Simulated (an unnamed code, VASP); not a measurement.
## Sc2SiSe: VASP beside the unnamed code

INCAR

```
ALGO = Normal
EDIFF = 1E-6
ENCUT = 520
GGA = PE
ISIF = 2
ISMEAR = 0
LASPH = True
LCHARG = False
LREAL = False
LWAVE = False
NBANDS = 24
NELM = 60
PREC = Accurate
SIGMA = 0.1
```

The input KPOINTS:

```
k-points
0
Gamma
  6 6 6
```

POSCAR

```
Sc2SiSe
1.0
    1.7525632400      1.0118428600      6.1838399600
   -1.7525632400      1.0118428600      6.1838399600
    0.0000000000     -2.0236857200      6.1838399600
Sc Si Se
2 1 1
Direct
    0.2326320000      0.2326320000      0.2326320000
    0.7673680000      0.7673680000      0.7673680000
    0.5000000000      0.5000000000      0.5000000000
    0.0000000000      0.0000000000      0.0000000000
```

Input for the unnamed code:

```yaml
crystal:
  lattice:
    - [1.75256324, 1.01184286, 6.18383996]
    - [-1.75256324, 1.01184286, 6.18383996]
    - [0.0, -2.02368572, 6.18383996]
  atoms:
    - { symbol: Sc, position: [0.232632, 0.232632, 0.232632] }
    - { symbol: Sc, position: [0.767368, 0.767368, 0.767368] }
    - { symbol: Si, position: [0.5, 0.5, 0.5] }
    - { symbol: Se, position: [0.0, 0.0, 0.0] }
basis:
  ecutwfc: 420
kpoints:
  mp_grid: { grid: [6, 6, 6] }
hamiltonian:
  xc: pbe
scf:
  occupations: { method: gaussian, width: 0.1 }
  lower_state_search: "off"
output:
  forces: true
  stress: true
  eigenvalues: true
```

Change from the starting cell: species swapped into the SrHfN2 type (R-3m, No. 166).

Alike in both runs: task single point; functional PBE; k mesh 6 × 6 × 6; occupations gaussian, width 0.1 eV; no spin polarisation.

|  | VASP | unnamed code |
| --- | --- | --- |
| version | VASP 6.6.1 | unnamed code |
| potentials or method | VASP PAW PBE potentials, release 64 (Sc_sv, Si, Se) | scalar-relativistic, plane waves, PAW |
| plane-wave cutoff (eV) | 520 | 420 |
| valence electrons in the cell | 32 | 42 |

The unnamed code gave:

```
gap on the k mesh at the Fermi level (eV) : none
rms of the force components (eV/Å)        : 2.323
```

Question: Estimate VASP's values.

Answer: gap on the k mesh at the Fermi level (eV): none; rms of the force components (eV/Å): 2.336.

Atom by atom the forces differ by 0.013 eV/Å (rms over components). A gap of «none» marks a metal or a gap that the smearing closes. VASP's potentials hold 32 valence electrons a cell and the unnamed code's 42, so a difference there can come from the potentials and not from the codes.

Time and hardware:

- unnamed code: 3.5 s of wall time on 1 thread of an Arm Neoverse V2, started by `dft run input.yaml --threads 1 --pin off --max-ram 2560MiB --backend cpu --events-out ev --progress --plain --runs-dir out`.

Each run was timed once on a shared host, so it is rough. A time includes anything else that the run computed. The unnamed code was a development build.
